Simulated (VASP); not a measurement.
Input of a VASP 6.6.1 run:

File INCAR:

```
SYSTEM = Ga16O23
PREC = Accurate
ENCUT = 520
EDIFF = 1E-6
ISMEAR = -1
SIGMA = 0.01
LREAL = Auto
LASPH = .TRUE.
NELM = 120
ALGO = Normal
ISIF = 2
LWAVE = .FALSE.
LCHARG = .FALSE.
GGA = PE
NELECT = 345.0
NBANDS = 198
GGA_COMPAT = .FALSE.
```

KPOINTS

```
Automatic mesh
0
Gamma
  1 1 1
  0.25 0.25 0.25
```

File POSCAR:

```
Ga16O23
1.0
    2.5289754451      1.4601046709      4.5413080054
   -5.0579508901      2.9202093417      9.0826160107
    0.0000000000     -5.8404185822      9.0826160433
Ga O
16 23
Direct
    0.8801082366      0.4217686296      0.4332806883
    0.6678115088      0.3091722189      0.3176879532
    0.1468986414      0.0709066767      0.0710038274
    0.3622527435      0.1758915631      0.1765103389
    0.8494510871      0.4266671189      0.9333498242
    0.6415974196      0.3217771204      0.8233206700
    0.1453190403      0.0703331203      0.5728326979
    0.3560820734      0.1808774755      0.6772328592
    0.8549872065      0.9249836912      0.4275517119
    0.6391076240      0.8221561116      0.3217191085
    0.1299141852      0.5722224862      0.0716519889
    0.3445598966      0.6861896804      0.1629520105
    0.8532525158      0.9309193069      0.9259083158
    0.6432514142      0.8262386917      0.8175943537
    0.1283205480      0.5756633243      0.5872985870
    0.3577900197      0.6790764426      0.6802364114
    0.7503530643      0.2247624126      0.0266940900
    0.4445595424      0.0267537243      0.3751852481
    0.0396520523      0.3770057293      0.2286279513
    0.2664943329      0.2791285253      0.4719310629
    0.9567166495      0.1182137971      0.2756213627
    0.5471982682      0.4736383975      0.1327585235
    0.7473596245      0.2332775573      0.5214005440
    0.4464602917      0.0277572721      0.8730997671
    0.0513060286      0.3766826730      0.7227812619
    0.2472961856      0.2770524403      0.9757655710
    0.9469243050      0.1273485963      0.7729132568
    0.5519026783      0.4743988607      0.6226248012
    0.7435045910      0.7253189713      0.0261205367
    0.0519750194      0.8728378160      0.2232631304
    0.2497924559      0.7724617581      0.4731679127
    0.9371673841      0.6236340685      0.2781804411
    0.5552570000      0.9734102123      0.1234462183
    0.7510227765      0.7221928461      0.5264494371
    0.4452614985      0.5256791257      0.8772329179
    0.0503558093      0.8758526255      0.7226818809
    0.2490115003      0.7764057705      0.9699131102
    0.9441094884      0.6240002508      0.7811573884
    0.5541270108      0.9755782053      0.6219812175
```

Potentials or basis: VASP PAW PBE potentials, release 64 (Ga_d, O).

The run is started by

```sh
$ cat potpaw_PBE.64/Ga_d/POTCAR potpaw_PBE.64/O/POTCAR > POTCAR
$ mpirun -np 1 vasp_std > vasp.out
```

Question: Predict the largest force.

Answer: 0.053 eV/Å.

Forces in eV/Å, atoms in the order of the input:
```
Ga  -0.017 -0.001 -0.006
Ga  -0.016 -0.001 -0.003
Ga   0.001  0.002 -0.011
Ga  -0.005  0.002  0.012
Ga   0.000  0.007  0.013
Ga   0.000 -0.003 -0.008
Ga  -0.008  0.006 -0.005
Ga   0.001 -0.003  0.011
Ga  -0.006  0.005  0.013
Ga  -0.005 -0.002 -0.007
Ga   0.006  0.005 -0.003
Ga   0.022 -0.035  0.033
Ga   0.006  0.000  0.011
Ga   0.000 -0.005 -0.015
Ga   0.024  0.030 -0.035
Ga  -0.003 -0.004  0.004
O    0.004  0.000  0.000
O    0.005 -0.001  0.000
O    0.002  0.001  0.000
O    0.003 -0.003 -0.003
O    0.005 -0.005 -0.001
O   -0.007 -0.002 -0.007
O   -0.002 -0.003  0.002
O    0.001 -0.002  0.000
O    0.000 -0.005 -0.002
O    0.001  0.005  0.000
O    0.002  0.002  0.003
O   -0.002  0.001  0.000
O   -0.001  0.002  0.003
O    0.001 -0.002  0.000
O    0.000  0.000  0.000
O   -0.005  0.003 -0.001
O    0.000 -0.003 -0.001
O    0.000  0.008 -0.004
O    0.001  0.002  0.000
O    0.001  0.000  0.000
O   -0.004  0.007 -0.011
O   -0.005 -0.006  0.014
O   -0.001 -0.001  0.003
```

Caveat: the k points lie up to 1.17 Å⁻¹ apart, too coarse for converged energies and pressures of a metal; the cell carries a net charge on a neutralising background, which shifts energy and pressure; an odd number of electrons without spin polarisation forces a metal; a magnetic or distorted state may lie lower.

Timing: the PBE single point behind this (39 atoms in its input) took 6 min of wall time on one MPI rank of Intel Xeon 8481C. The host was shared, so the time is rough.
